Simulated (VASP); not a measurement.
# Be2TeSe4 (I4/mmm) in VASP: notebook, part 3 of 3

VASP 6.6.1. The steps go on from the part before.

## (4) Single point, r2SCAN+rVV10

This run uses another cell than the first one, of 23.45 Å³/atom.

Contents of POSCAR:

```
Be2TeSe4
1.0
   -2.6441197402      2.6441197402      5.8707456615
    2.6441197402     -2.6441197402      5.8707456615
    2.6441197402      2.6441197402     -5.8707456615
Be Te Se
2 1 4
Direct
    0.5917019994      0.5917019994      0.0000000000
    0.4082980006      0.4082980006      0.0000000000
    0.0000000000      0.0000000000      0.0000000000
    0.0000000000      0.5000000000      0.5000000000
    0.5000000000      0.0000000000      0.5000000000
    0.7648903968      0.7648903968      0.0000000000
    0.2351096032      0.2351096032      0.0000000000
```

Contents of INCAR.step1:

```
SYSTEM = Be2TeSe4
PREC = Accurate ; ENCUT = 660
ISMEAR = -1 ; SIGMA = 0.03
LREAL = .FALSE. ; LASPH = .TRUE.
NELM = 120 ; NBANDS = 26
GGA = PE ; ALGO = Normal
EDIFF = 1E-5 ; LWAVE = .TRUE.
LCHARG = .FALSE. ; GGA_COMPAT = .FALSE.
```

Contents of INCAR.step2:

```
SYSTEM = Be2TeSe4
PREC = Accurate ; ENCUT = 660
EDIFF = 1E-6 ; ISMEAR = -1
SIGMA = 0.03 ; LREAL = .FALSE.
LASPH = .TRUE. ; NELM = 120
ALGO = Normal ; ISIF = 2
LWAVE = .FALSE. ; LCHARG = .FALSE.
METAGGA = R2SCAN ; LMIXTAU = .TRUE.
LUSE_VDW = .TRUE. ; IVDW_NL = 2
BPARAM = 11.95 ; CPARAM = 0.0093
NBANDS = 26 ; ISTART = 1
GGA_COMPAT = .FALSE.
```

Contents of KPOINTS:

```
Automatic mesh
0
G
  8 8 8
  0 0 0
```

Potentials or basis: VASP PAW PBE potentials, release 64 (Be, Te, Se).

On the command line:

```console
> cat potpaw_PBE.64/Be/POTCAR potpaw_PBE.64/Te/POTCAR potpaw_PBE.64/Se/POTCAR > POTCAR
> cp INCAR.step1 INCAR
> mpirun -np 1 vasp_std > vasp.out
> cp INCAR.step2 INCAR
> mpirun -np 1 vasp_std > vasp.out
```

OUTCAR:

```text
SYSTEM = Be2TeSe4
   PREC = Accurate
   ENCUT = 660
   EDIFF = 1E-6
   ISMEAR = -1
   LREAL = .FALSE.
   LASPH = .TRUE.
   NELM = 120
   ISIF = 2
   METAGGA = R2SCAN
   IVDW_NL = 2
   BPARAM = 11.95
   ISTART = 1

 ion  position               nearest neighbor table
   1  0.592  0.592  0.000-   6 2.03   2 2.15
   2  0.408  0.408  0.000-   7 2.03   1 2.15
   3  0.000  0.000  0.000-   4 2.64   5 2.64   4 2.64   5 2.64   6 2.76   7 2.76
   4  0.000  0.500  0.500-   3 2.64   3 2.64
   5  0.500  0.000  0.500-   3 2.64   3 2.64
   6  0.765  0.765  0.000-   1 2.03   3 2.76
   7  0.235  0.235  0.000-   2 2.03   3 2.76

  LATTYP: Found a body centered tetragonal cell.
 ALAT       =     5.2882394804
 C/A-ratio  =     2.2203024970

  Lattice vectors:

 A1 = (  -2.6441197402,   2.6441197402,   5.8707456615)
 A2 = (   2.6441197402,  -2.6441197402,   5.8707456615)
 A3 = (   2.6441197402,   2.6441197402,  -5.8707456615)

Analysis of symmetry for initial positions (statically):
=====================================================================
 Subroutine PRICEL returns:
 Original cell was already a primitive cell.

 Routine SETGRP: Setting up the symmetry group for a
 body centered tetragonal supercell.

 Subroutine GETGRP returns: Found 16 space group operations
 (whereof 16 operations were pure point group operations)
 out of a pool of 16 trial point group operations.

The static configuration has the point symmetry D_4h.

Analysis of symmetry for dynamics (positions and initial velocities):
=====================================================================
 Subroutine PRICEL returns:
 Original cell was already a primitive cell.

 Routine SETGRP: Setting up the symmetry group for a
 body centered tetragonal supercell.

 Subroutine GETGRP returns: Found 16 space group operations
[... 135 lines left out ...]
  Fermi-wavevector in a.u.,A,eV,Ry     =   0.968566  1.830325 12.763904  0.938120
  Thomas-Fermi vector in A             =   2.098546
   LORBIT       =      0    0 simple, 1 ext, 2 COOP (PROOUT), +10 PAW based schemes
   METAGGA = R2SCAN    functional components
   LHFCALC =     F    Hartree Fock is set to
   AEXX    =    0.0000 exact exchange contribution
   IVDW_NL    =     2    kernel type
   BPARAM     =11.9500
   IVDW    =     0    specifies the selected vdW correction
   LEPSILON=     F    determine dielectric tensor
   LRPA    =     F    only Hartree local field effects (RPA)
 non-spin polarized calculation
  energy-cutoff  :      660.00
  volume of cell :      164.18
 maximum number of plane-waves:      6357
 NGX is ok and might be reduce to    60

 number of electron      34.0000000 magnetization

 Free energy of the ion-electron system (eV)
  ---------------------------------------------------
  ext. energy  EPLUGINS =         0.00000000
  ---------------------------------------------------
  free energy    TOTEN  =       -88.05538685 eV

  energy without entropy =      -88.03997014  energy(sigma->0) =      -88.04767850

 E-fermi :   3.1130     XC(G=0):  -9.4780

 val. band max:        3.1100419367   @ k =   0.3750   0.3750  -0.0000
 cond. band min:       3.1176854383   @ k =  -0.1250  -0.3750   0.1250
 fundamental gap:      0.0076435016
 Fermi energy:         3.1130397487

 k-point     1 :       0.0000    0.0000    0.0000
  band No.  band energies     occupation
      1     -12.8212      2.00000
      2      -9.9805      2.00000
      3      -9.5519      2.00000
      4      -9.2591      2.00000
      5      -6.9636      2.00000
      6      -4.0481      2.00000
[... 685 lines left out ...]
     25       9.1760      0.00000
     26       9.6098      0.00000

 [... further k-points ...]

------------------------ aborting loop because EDIFF is reached ----------------------------------------

  FORCE on cell =-STRESS in cart. coord.  units (eV):
  Direction    XX          YY          ZZ          XY          YZ          ZX
  --------------------------------------------------------------------------------------
  -------------------------------------------------------------------------------------
  Total        0.4439780      0.4439780     -0.9096556      0.0000000     -0.0000000      0.0000000
  in kB        4.3326793      4.3326793     -8.8771201      0.0000000     -0.0000000      0.0000000
  external PRESSURE =      -0.0705872 kB  Pullay stress =       0.0000000 kB

 VOLUME and BASIS-vectors are now :
 -----------------------------------------------------------------------------
  energy-cutoff  :      660.00
  volume of cell :      164.18
      direct lattice vectors                 reciprocal lattice vectors
    -2.644119740  2.644119740  5.870745661     0.000000000  0.189098849  0.085168057
     2.644119740 -2.644119740  5.870745661     0.189098849  0.000000000  0.085168057
     2.644119740  2.644119740 -5.870745661     0.189098849  0.189098849  0.000000000

 POSITION                                       TOTAL-FORCE (eV/Angst)
 -----------------------------------------------------------------------------------
      0.00000      0.00000      6.94746         0.000000      0.000000      0.107110
      0.00000      0.00000      4.79403         0.000000      0.000000     -0.107110
      0.00000      0.00000      0.00000        -0.000000     -0.000000     -0.000000
      2.64412      0.00000      0.00000        -0.000000     -0.000000     -0.000000
      0.00000      2.64412      0.00000        -0.000000     -0.000000     -0.000000
      0.00000      0.00000      8.98095        -0.000000     -0.000000     -0.031537
      0.00000      0.00000      2.76054        -0.000000     -0.000000      0.031537
 -----------------------------------------------------------------------------------
    total drift:                               -0.000000     -0.000000      0.000000

  FREE ENERGIE OF THE ION-ELECTRON SYSTEM (eV)
  ---------------------------------------------------
  free  energy   TOTEN  =       -88.0553868510 eV

  energy  without entropy=      -88.0399701396  energy(sigma->0) =      -88.04767850
```

OUTCAR.step1:

```text
SYSTEM = Be2TeSe4
   PREC = Accurate
   ENCUT = 660
   ISMEAR = -1
   LREAL = .FALSE.
   LASPH = .TRUE.
[... 937 lines left out ...]
      0.00000      2.64412      0.00000        -0.000000     -0.000000     -0.000000
      0.00000      0.00000      8.98095         0.000000      0.000000     -0.075543
      0.00000      0.00000      2.76054         0.000000      0.000000      0.075543
 -----------------------------------------------------------------------------------
    total drift:                               -0.000000      0.000000      0.000000

  FREE ENERGIE OF THE ION-ELECTRON SYSTEM (eV)
  ---------------------------------------------------
  free  energy   TOTEN  =       -21.9974001258 eV

  energy  without entropy=      -21.9823705218  energy(sigma->0) =      -21.98988532
```

OSZICAR.step1:

```text
N       E                     dE             d eps       ncg     rms          rms(c)
DAV:   1     0.174427699070E+03    0.17443E+03   -0.15110E+04  3068   0.131E+03
DAV:   2    -0.755281262352E+01   -0.18198E+03   -0.17314E+03  4020   0.195E+02
DAV:   3    -0.232058229317E+02   -0.15653E+02   -0.15360E+02  4010   0.632E+01
DAV:   4    -0.234949345378E+02   -0.28911E+00   -0.28770E+00  3814   0.981E+00
DAV:   5    -0.234996783793E+02   -0.47438E-02   -0.47371E-02  3994   0.135E+00    0.131E+01
DAV:   6    -0.220705786525E+02    0.14291E+01   -0.51352E+00  3714   0.958E+00    0.824E+00
DAV:   7    -0.220072568196E+02    0.63322E-01   -0.13306E+00  3702   0.451E+00    0.831E+00
DAV:   8    -0.219967326231E+02    0.10524E-01   -0.11209E-01  3768   0.147E+00    0.517E+00
DAV:   9    -0.219980811600E+02   -0.13485E-02   -0.11840E-02  3610   0.646E-01    0.408E-01
DAV:  10    -0.219974504099E+02    0.63075E-03   -0.34338E-03  3970   0.230E-01    0.371E-01
DAV:  11    -0.219974324477E+02    0.17962E-04   -0.48279E-04  3744   0.973E-02    0.999E-02
DAV:  12    -0.219974073266E+02    0.25121E-04   -0.21275E-04  3684   0.528E-02    0.972E-02
DAV:  13    -0.219974001258E+02    0.72008E-05   -0.26371E-05  2336   0.226E-02
   1 F= -.21997400E+02 E0= -.21989885E+02  d E =-.150296E-01
```

Run time: 52 min. Hardware: 1 thread of Oxide Virtual Turin-like, shared host; peak memory 1.5 GiB.

What came out:

| Quantity | Value |
| --- | --- |
| Free energy | -88.0554 eV |
| Pressure | 0.0 GPa |
| Largest force | 0.107 eV/Å |
| Band gap on the k mesh | zero (bands 17 and 18 overlap by 0.76 eV) |

Forces on the atoms (eV/Å):
```
Be   0.000  0.000  0.107
Be   0.000  0.000 -0.107
Te   0.000  0.000  0.000
Se   0.000  0.000  0.000
Se   0.000  0.000  0.000
Se   0.000  0.000 -0.032
Se   0.000  0.000  0.032
```

Stress tensor (GPa, compression positive):
```
 0.43  0.00  0.00
 0.00  0.43  0.00
 0.00  0.00 -0.89
```

Caveat: semilocal functionals underestimate gaps, and a narrow one can read as zero; the PAW data sets were made with another functional, which shifts forces and pressure a little; spin-orbit coupling is left out, which moves the levels of the heavy elements.

## (5) Overview

```tsv
level	cell	k mesh	cutoff (eV)	gap on the mesh (eV)	pressure (GPa)	largest force (eV/Å)
PBEsol	a = 6.954 Å, angles 135.6, 135.6, 64.6°, 7 atoms, atomic positions A	6 × 6 × 6	600	none	0.1	0.03
r2SCAN+rVV10	a = 6.960 Å, angles 135.3, 135.3, 65.0°, 7 atoms, atomic positions B	6 × 6 × 6	660	none	0.1	0.03
r2SCAN+rVV10	a = 6.960 Å, angles 135.3, 135.3, 65.0°, 7 atoms, atomic positions B	8 × 8 × 8	660	none	0.0	0.11
```

Alike in all rows: task single point; potentials or basis VASP PAW PBE potentials, release 64 (Be, Te, Se); no spin polarisation; smearing fermi-dirac 0.03 eV.

Caveats: semilocal functionals underestimate gaps, and a narrow one can read as zero; the PAW data sets were made with another functional, which shifts forces and pressure a little; spin-orbit coupling is left out, which moves the levels of the heavy elements.

Absolute energies hang on the potentials; compare differences alone.

The gap in the log of VASP goes by the Fermi energy; the results here count the filled bands.